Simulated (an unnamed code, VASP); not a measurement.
## One calculation of GaP, two programs

```
Ga P
1.0
     0.00000    2.69573    2.69573
     2.69573    0.00000    2.69573
     2.69573    2.69573    0.00000
Ga P
1 1
Direct
  0.00000 0.00000 0.00000
  0.25000 0.25000 0.25000
```

Alike in both runs: functional LDA; k mesh 10 × 10 × 10; occupations gaussian, width 0.02 eV; no spin polarisation.

The unnamed code relaxed the structure, and its values are those at the end. VASP's run is a single point on that final structure, the one shown.

|  | VASP | unnamed code |
| --- | --- | --- |
| version | VASP 6.6.1 | unnamed code |
| potentials or method | VASP PAW LDA potentials, release 64 (Ga_d, P), cutoff 500 eV | scalar-relativistic, plane waves, PAW |
| valence electrons in the cell | 18 | 18 |

The unnamed code gave:

| Property | Result |
| --- | --- |
| gap on the k mesh at the Fermi level (eV) | 1.40 |
| least direct gap on the mesh (eV) | 1.88 |
| pressure (GPa) | 0.0 |

Task: Which values does VASP return?

Result: gap on the k mesh at the Fermi level (eV): 1.40; least direct gap on the mesh (eV): 1.91; pressure (GPa): 0.1.

LDA's correlation is that of Perdew and Zunger in VASP and of Perdew and Wang (1992) in the unnamed code.

Run times:

- unnamed code: 4.9 s of wall time on 4 threads of an Arm Neoverse V1, started by `dft run input.yaml --threads 4 --pin off --max-ram 10240MiB --backend cpu --events-out ev --progress --plain --runs-dir out`.

Each run was timed once on a shared host, so it is rough. The unnamed code's time covers its whole relaxation, of 5 steps. The unnamed code was a development build.
